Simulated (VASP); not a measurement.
# AlCu3 (Fm-3m) in VASP: further runs

The runs below take AlCu3 through single point, with LDA.

Program: VASP 6.6.1. These are calculated values, not measurements. Logs are shortened: lines on timing, memory, paths and dates and some standing lists are left out, and cuts for length are marked.

## Step 1: The cell of the first run

Symmetry: Fm-3m, No. 225, cubic system. The conventional cell has a = 5.774 Å, b = 5.774 Å, c = 5.774 Å, α = 90.00°, β = 90.00°, γ = 90.00°. Within 3.3 Å of Al (site symmetry m-3m) lie 14 Cu at 2.50 to 2.89 Å. Cu (site symmetry m-3m) has 8 Cu at 2.50 Å and 6 Al at 2.89 Å within 3.3 Å. Within 3.3 Å of Cu (site symmetry -43m) lie 4 Al at 2.50 Å and 10 Cu at 2.50 to 2.89 Å.

## Step 2: Single point, LDA (12.03 Å³/atom)

INCAR reads:

```
  PREC = Accurate
  ENCUT = 520
  EDIFF = 1E-6
  ISMEAR = 0
  SIGMA = 0.15
  LREAL = F
  LASPH = T
  NELM = 100
  ALGO = Fast
  ISIF = 2
  LWAVE = F
  LCHARG = T
  LELF = T
  LVHAR = T
  NBANDS = 26
```

KPOINTS reads:

```
Automatic mesh
0
Gamma
  14 14 14
```

POSCAR reads:

```
AlCu3
1.0
    0.0000000000      2.8869008896      2.8869008896
    2.8869008896      0.0000000000      2.8869008896
    2.8869008896      2.8869008896      0.0000000000
Al Cu
1 3
Direct
    0.0000000000      0.0000000000      0.0000000000
    0.5000000000      0.5000000000      0.5000000000
    0.2500000000      0.2500000000      0.2500000000
    0.7500000000      0.7500000000      0.7500000000
```

Potentials or basis: VASP PAW LDA potentials, release 64 (Al, Cu).

Run with:

```sh
> cat potpaw_LDA.64/Al/POTCAR potpaw_LDA.64/Cu/POTCAR > POTCAR
> mpirun -np 1 vasp_std > vasp.out
```

OUTCAR:

```text
PREC = Accurate
   ENCUT = 520
   EDIFF = 1E-6
   ISMEAR = 0
   LREAL = F
   LASPH = T
   NELM = 100
   ISIF = 2

 ion  position               nearest neighbor table
   1  0.000  0.000  0.000-   4 2.50   4 2.50   4 2.50   3 2.50   4 2.50   3 2.50   3 2.50   3 2.50
                             2 2.89   2 2.89   2 2.89   2 2.89   2 2.89   2 2.89
   2  0.500  0.500  0.500-   3 2.50   3 2.50   3 2.50   3 2.50   4 2.50   4 2.50   4 2.50   4 2.50
                             1 2.89   1 2.89   1 2.89   1 2.89   1 2.89   1 2.89
   3  0.250  0.250  0.250-   1 2.50   1 2.50   1 2.50   1 2.50   2 2.50   2 2.50   2 2.50   2 2.50

   4  0.750  0.750  0.750-   2 2.50   2 2.50   2 2.50   1 2.50   2 2.50   1 2.50   1 2.50   1 2.50

  LATTYP: Found a face centered cubic cell.
 ALAT       =     5.7738017792

  Lattice vectors:

 A1 = (   0.0000000000,   2.8869008896,   2.8869008896)
 A2 = (   2.8869008896,   0.0000000000,   2.8869008896)
 A3 = (   2.8869008896,   2.8869008896,   0.0000000000)

Analysis of symmetry for initial positions (statically):
=====================================================================
 Subroutine PRICEL returns:
 Original cell was already a primitive cell.

 Routine SETGRP: Setting up the symmetry group for a
 face centered cubic supercell.

 Subroutine GETGRP returns: Found 48 space group operations
 (whereof 48 operations were pure point group operations)
 out of a pool of 48 trial point group operations.

The static configuration has the point symmetry O_h .

Analysis of symmetry for dynamics (positions and initial velocities):
=====================================================================
 Subroutine PRICEL returns:
 Original cell was already a primitive cell.

 Routine SETGRP: Setting up the symmetry group for a
 face centered cubic supercell.

 Subroutine GETGRP returns: Found 48 space group operations
 (whereof 48 operations were pure point group operations)
 out of a pool of 48 trial point group operations.

The dynamic configuration has the point symmetry O_h .

 Subroutine INISYM returns: Found 48 space group operations
 (whereof 48 operations are pure point group operations),
 and found     1 'primitive' translations

----------------------------------------------------------------------------------------

                                     Primitive cell

  volume of cell :      48.1200

  direct lattice vectors                    reciprocal lattice vectors
     0.000000000  2.886900890  2.886900890    -0.173196109  0.173196109  0.173196109
     2.886900890  0.000000000  2.886900890     0.173196109 -0.173196109  0.173196109
     2.886900890  2.886900890  0.000000000     0.173196109  0.173196109 -0.173196109

  length of vectors
     4.082694391  4.082694391  4.082694391     0.299984460  0.299984460  0.299984460

  position of ions in fractional coordinates (direct lattice)
     0.000000000  0.000000000  0.000000000
     0.500000000  0.500000000  0.500000000
     0.250000000  0.250000000  0.250000000
     0.750000000  0.750000000  0.750000000

  ion indices of the primitive-cell ions
   primitive index   ion index
                 1           1
                 2           2
                 3           3
                 4           4

----------------------------------------------------------------------------------------

 KPOINTS: Automatic mesh

Automatic generation of k-mesh.
 Grid dimensions read from file:
 generate k-points for:   14   14   14

 Generating k-lattice:

  Cartesian coordinates                     Fractional coordinates (reciprocal lattice)
    -0.012371151  0.012371151  0.012371151     0.071428571  0.000000000  0.000000000
     0.012371151 -0.012371151  0.012371151     0.000000000  0.071428571  0.000000000
     0.012371151  0.012371151 -0.012371151     0.000000000  0.000000000  0.071428571

  Length of vectors
     0.021427461  0.021427461  0.021427461

  Shift w.r.t. Gamma in fractional coordinates (k-lattice)
     0.000000000  0.000000000  0.000000000

 Subroutine IBZKPT returns following result:
 ===========================================

 Found    104 irreducible k-points:

 Following reciprocal coordinates:
            Coordinates               Weight
  0.000000  0.000000  0.000000      1.000000
  0.071429  0.000000  0.000000      8.000000
  0.142857  0.000000  0.000000      8.000000
  0.214286  0.000000  0.000000      8.000000
  0.285714  0.000000  0.000000      8.000000
  0.357143  0.000000  0.000000      8.000000
[... 16 lines left out ...]
  0.214286  0.142857  0.000000     24.000000
  0.285714  0.142857  0.000000     24.000000
 [... further k-points ...]
   k-points           NKPTS =    104   k-points in BZ     NKDIM =    104   number of bands    NBANDS=     26
   number of dos      NEDOS =    301   number of ions     NIONS =      4
   total plane-waves  NPLWV =  27000
   dimension x,y,z NGX =    30 NGY =   30 NGZ =   30
   dimension x,y,z NGXF=    60 NGYF=   60 NGZF=   60
   ions per type =               1   3
   NGX,Y,Z   is equivalent  to a cutoff of  12.22, 12.22, 12.22 a.u.
   NGXF,Y,Z  is equivalent  to a cutoff of  24.43, 24.43, 24.43 a.u.
 SYSTEM =  unknown system
   PREC   = accura    normal or accurate (medium, high low for compatibility)
   ISTART =      0    job   : 0-new  1-cont  2-samecut
   ICHARG =      2    charge: 1-file 2-atom 10-const
   ISPIN  =      1    spin polarized calculation?
   LNONCOLLINEAR =      F non collinear calculations
   LSORBIT =      F    spin-orbit coupling
   LASPH  =      T    aspherical Exc in radial PAW
   ENCUT  =  520.0 eV  38.22 Ry    6.18 a.u.   7.59  7.59  7.59*2*pi/ulx,y,z
   NELM   =    100;   NELMIN=  2; NELMDL= -5     # of ELM steps
   EDIFF  = 0.1E-05   stopping-criterion for ELM
   LREAL  =      F    real-space projection
   EDIFFG = 0.1E-04   stopping-criterion for IOM
   NSW    =      0    number of steps for IOM
   IBRION =     -1    ionic relax: 0-MD 1-quasi-New 2-CG
   NFREE  =      0    steps in history (QN), initial steepest desc. (CG)
   ISIF   =      2    stress and relaxation
   ISYM   =      2    0-nonsym 1-usesym 2-fastsym
   POTIM  = 0.5000    time-step for ionic-motion
   TEBEG  =    0.0;   TEEND  =   0.0 temperature during run
   PSTRESS=    0.0 pullay stress
   NELECT =      36.0000    total number of electrons
   NUPDOWN=      -1.0000    fix difference up-down
   EMIN   =  10.00;   EMAX   =-10.00  energy-range for DOS
   EFERMI =   0.00;   METHOD = LEGACY
   ISMEAR =     0;   SIGMA  =   0.15  broadening in eV -4-tet -1-fermi 0-gaus
   EFERMI_NEDOS =   21; number of points for ismear=-14 and -15
   IALGO  =     68    algorithm
   IMIX   =      4    mixing-type and parameters
     AMIX     =   0.40;   BMIX     =  1.00
     AMIX_MAG =   1.60;   BMIX_MAG =  1.00
  volume/ion in A,a.u.               =      12.03        81.18
  Fermi-wavevector in a.u.,A,eV,Ry     =   1.486165  2.808445 30.051016  2.208687
  Thomas-Fermi vector in A             =   2.599486
   LORBIT       =      0    0 simple, 1 ext, 2 COOP (PROOUT), +10 PAW based schemes
   GGA     = CA    functional components
   LHFCALC =     F    Hartree Fock is set to
   AEXX    =    0.0000 exact exchange contribution
   IVDW    =     0    specifies the selected vdW correction
   LEPSILON=     F    determine dielectric tensor
   LRPA    =     F    only Hartree local field effects (RPA)
 non-spin polarized calculation
 RMM-DIIS sequential band-by-band and
 Gauss-broadening in eV      SIGMA  =   0.15
  energy-cutoff  :      520.00
  volume of cell :       48.12
 maximum number of plane-waves:      1314
   NGX = 15   NGY = 15   NGZ = 15

 number of electron      35.9999974 magnetization

 Free energy of the ion-electron system (eV)
  ---------------------------------------------------
  ext. energy  EPLUGINS =         0.00000000
  ---------------------------------------------------
  free energy    TOTEN  =       -19.02724729 eV

  energy without entropy =      -19.01423773  energy(sigma->0) =      -19.02074251

 E-fermi :   8.5224     XC(G=0): -12.6437

 val. band max:        8.5209267205   @ k =   0.2857   0.1429   0.0714
 cond. band min:       8.5243207187   @ k =   0.5000   0.2143   0.0714
 fundamental gap:      0.0033939983
 Fermi energy:         8.5224402658

 k-point     1 :       0.0000    0.0000    0.0000
  band No.  band energies     occupation
      1      -2.1252      2.00000
      2       3.7076      2.00000
      3       3.7076      2.00000
      4       3.7917      2.00000
      5       3.7917      2.00000
      6       3.7917      2.00000
[... 18 lines left out ...]
     25      15.2790      0.00000
     26      15.2790      0.00000

 k-point     2 :       0.0714    0.0000    0.0000
  band No.  band energies     occupation
      1      -2.0543      2.00000
      2       3.6841      2.00000
      3       3.6841      2.00000
      4       3.7629      2.00000
      5       3.8461      2.00000
      6       3.8461      2.00000
[... 18 lines left out ...]
     25      15.0652      0.00000
     26      15.1337      0.00000

 k-point     3 :       0.1429    0.0000    0.0000
  band No.  band energies     occupation
      1      -1.8428      2.00000
      2       3.6699      2.00000
      3       3.6699      2.00000
      4       3.6804      2.00000
      5       3.9489      2.00000
      6       3.9489      2.00000
[... 18 lines left out ...]
     25      14.8396      0.00000
     26      15.3273      0.00000

 k-point     4 :       0.2143    0.0000    0.0000
  band No.  band energies     occupation
      1      -1.4942      2.00000
      2       3.5297      2.00000
      3       3.6853      2.00000
      4       3.6853      2.00000
      5       4.0664      2.00000
      6       4.0664      2.00000
[... 18 lines left out ...]
     25      15.2767      0.00000
     26      16.0176      0.00000

 k-point     5 :       0.2857    0.0000    0.0000
  band No.  band energies     occupation
      1      -1.0154      2.00000
      2       3.2246      2.00000
      3       3.7269      2.00000
      4       3.7269      2.00000
      5       4.1782      2.00000
      6       4.1782      2.00000
[... 18 lines left out ...]
     25      16.1403      0.00000
     26      16.9879      0.00000

 k-point     6 :       0.3571    0.0000    0.0000
  band No.  band energies     occupation
      1      -0.4180      2.00000
      2       2.6665      2.00000
      3       3.7825      2.00000
      4       3.7825      2.00000
      5       4.2621      2.00000
      6       4.2621      2.00000
[... 427 lines left out ...]
 k-point    21 :      -0.0714    0.0714    0.0000
  band No.  band energies     occupation
      1      -1.9366      2.00000
      2       3.6419      2.00000
      3       3.6484      2.00000
      4       3.8132      2.00000
      5       3.8480      2.00000
      6       3.9266      2.00000
[... 18 lines left out ...]
     25      15.4256      0.00000
     26      15.6436      0.00000

 k-point    22 :       0.1429    0.1429    0.0000
  band No.  band energies     occupation
      1      -1.7492      2.00000
      2       3.4330      2.00000
      3       3.8133      2.00000
      4       3.9009      2.00000
      5       3.9009      2.00000
      6       3.9125      2.00000
[... 18 lines left out ...]
     25      16.5138      0.00000
     26      16.5478      0.00000

 k-point    23 :       0.2143    0.1429    0.0000
  band No.  band energies     occupation
      1      -1.4940      2.00000
      2       3.3297      2.00000
      3       3.8462      2.00000
      4       3.8719      2.00000
      5       3.9900      2.00000
      6       4.0284      2.00000
[... 18 lines left out ...]
     25      16.8756      0.00000
     26      16.9239      0.00000

 k-point    24 :       0.2857    0.1429    0.0000
  band No.  band energies     occupation
      1      -1.1055      2.00000
      2       3.2121      2.00000
      3       3.8249      2.00000
      4       3.8816      2.00000
      5       4.0967      2.00000
      6       4.1475      2.00000
[... 18 lines left out ...]
     25      17.4111      0.00000
     26      17.6987      0.00000

 [... further k-points ...]
[... 5 lines left out ...]
  --------------------------------------------------------------------------------------
  -------------------------------------------------------------------------------------
  Total       -1.5268790     -1.5268790     -1.5268790     -0.0000000     -0.0000000      0.0000000
  in kB      -50.8381318    -50.8381318    -50.8381318     -0.0000000     -0.0000000      0.0000000
  external PRESSURE =     -50.8381318 kB  Pullay stress =       0.0000000 kB

 VOLUME and BASIS-vectors are now :
 -----------------------------------------------------------------------------
  energy-cutoff  :      520.00
  volume of cell :       48.12
      direct lattice vectors                 reciprocal lattice vectors
     0.000000000  2.886900890  2.886900890    -0.173196109  0.173196109  0.173196109
     2.886900890  0.000000000  2.886900890     0.173196109 -0.173196109  0.173196109
     2.886900890  2.886900890  0.000000000     0.173196109  0.173196109 -0.173196109

 POSITION                                       TOTAL-FORCE (eV/Angst)
 -----------------------------------------------------------------------------------
      0.00000      0.00000      0.00000        -0.000000     -0.000000     -0.000000
      2.88690      2.88690      2.88690        -0.000000     -0.000000     -0.000000
      1.44345      1.44345      1.44345        -0.000000      0.000000      0.000000
      4.33035      4.33035      4.33035         0.000000      0.000000     -0.000000
 -----------------------------------------------------------------------------------
    total drift:                                0.000000     -0.000000      0.000000

  FREE ENERGIE OF THE ION-ELECTRON SYSTEM (eV)
  ---------------------------------------------------
  free  energy   TOTEN  =       -19.0272472892 eV

  energy  without entropy=      -19.0142377282  energy(sigma->0) =      -19.02074251
```

Wall time 2.7 min (1 thread of AMD EPYC 7R13 (Zen 3), shared host); peak memory 0.19 GiB.

What came out:

* Free energy: -19.0272 eV
* Pressure: -5.1 GPa
* Band gap on the k mesh: zero (bands 18 and 19 overlap by 5.90 eV)

Caveat: the cell stands under tension.

## Step 3: Single point, LDA (12.49 Å³/atom)

This run uses another cell than the first one, of 12.49 Å³/atom.

INCAR reads:

```
  ALGO = Fast
  EDIFF = 1E-6
  ENCUT = 520
  GGA = CA
  ISIF = 2
  ISMEAR = 0
  LASPH = True
  LCHARG = False
  LREAL = False
  LWAVE = False
  NBANDS = 26
  NELM = 100
  PREC = Accurate
  SIGMA = 0.15
```

KPOINTS reads:

```
k-points
0
Gamma
  14 14 14
```

POSCAR reads:

```
AlCu3
1.0
    0.0000000000      2.9233938146      2.9233938146
    2.9233938146      0.0000000000      2.9233938146
    2.9233938146      2.9233938146      0.0000000000
Al Cu
1 3
Direct
    0.0000000000      0.0000000000      0.0000000000
    0.5000000000      0.5000000000      0.5000000000
    0.2500000000      0.2500000000      0.2500000000
    0.7500000000      0.7500000000      0.7500000000
```

Potentials or basis: VASP PAW LDA potentials, release 64 (Al, Cu).

Run with:

```sh
> cat potpaw_LDA.64/Al/POTCAR potpaw_LDA.64/Cu/POTCAR > POTCAR
> mpirun -np 1 vasp_std > vasp.out
```

Wall time 2.9 min (1 thread of AMD EPYC 7R13 (Zen 3), shared host); peak memory 0.2 GiB.

It converged, with:

* Free energy: -18.9390 eV
* Pressure: -10.0 GPa
* Band gap on the k mesh: zero (bands 18 and 19 overlap by 5.74 eV)

Levels at points of the mesh, in eV from the Fermi level:
```tsv
k point	band 15	band 16	band 17	band 18	band 19	band 20	band 21	band 22
(0.00, 0.00, 0.00)	-2.52	-2.52	3.69	3.69	3.69	3.98	3.98	3.98
(0.50, 0.00, 0.00)	-2.48	-2.48	-2.21	2.63	2.63	2.78	2.78	3.34
(0.50, 0.50, 0.00)	-2.40	-2.35	-2.17	-2.05	-2.05	1.81	2.10	10.62
```

Caveat: the cell stands under tension.
